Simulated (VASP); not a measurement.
Wanted: the native input for a VASP 6.6.1 run.

* Task: single point
* Functional: PBE
* Potentials or basis: VASP PAW PBE potentials, release 64 (Zr_sv, Ta_pv, Ge_d)
* Cutoff: 520 eV
* k mesh: 4 × 4 × 4
* Occupations: gaussian, width 0.1 eV
* Spin: no spin polarisation
* Dipole correction: no
* Further INCAR settings: ALGO = Normal; EDIFF = 1e-06; NBANDS = 40

The structure of Zr2TaGe2 lies in POSCAR:

```
Zr2TaGe2
1.0
    5.3086736177      0.0000000000      0.0000000000
    0.0000000000      5.3086736177      0.0000000000
    0.0000000000      0.0000000000      4.8190538914
Zr Ta Ge
2 1 2
Direct
    0.0000000000      0.5000000000      0.0000000000
    0.5000000000      0.0000000000      0.0000000000
    0.5000000000      0.5000000000      0.5000000000
    0.5000000000      0.5000000000      0.0000000000
    0.0000000000      0.0000000000      0.0000000000
```

The cell was generated, and may not be a known phase.

The input as run:

INCAR

```
SYSTEM = Zr2TaGe2
  ALGO = Normal
  EDIFF = 1E-6
  ENCUT = 520
  GGA = PE
  ISIF = 2
  ISMEAR = 0
  LASPH = .TRUE.
  LCHARG = .TRUE.
  LELF = .TRUE.
  LREAL = .FALSE.
  LVHAR = .TRUE.
  LWAVE = .FALSE.
  NBANDS = 40
  NELM = 100
  PREC = Accurate
  SIGMA = 0.1
```

KPOINTS

```
k-points
0
G
  4 4 4
  0 0 0
```

Potentials or basis: VASP PAW PBE potentials, release 64 (Zr_sv, Ta_pv, Ge_d).

Launch:

```sh
$ cat potpaw_PBE.64/Zr_sv/POTCAR potpaw_PBE.64/Ta_pv/POTCAR potpaw_PBE.64/Ge_d/POTCAR > POTCAR
$ mpirun -np 1 vasp_std > vasp.out
```

It gave:

```json
{
  "Pressure": "0.1 GPa",
  "Band gap on the k mesh": "zero (an odd number of electrons rules out a gap without spin polarisation)"
}
```

Caveat: spin-orbit coupling is left out, which moves the levels of the heavy elements.

Run time: 48 s on 1 thread of Intel(R) Xeon(R) 6975P-C (Granite Rapids), on a shared host, peak memory 0.28 GiB.
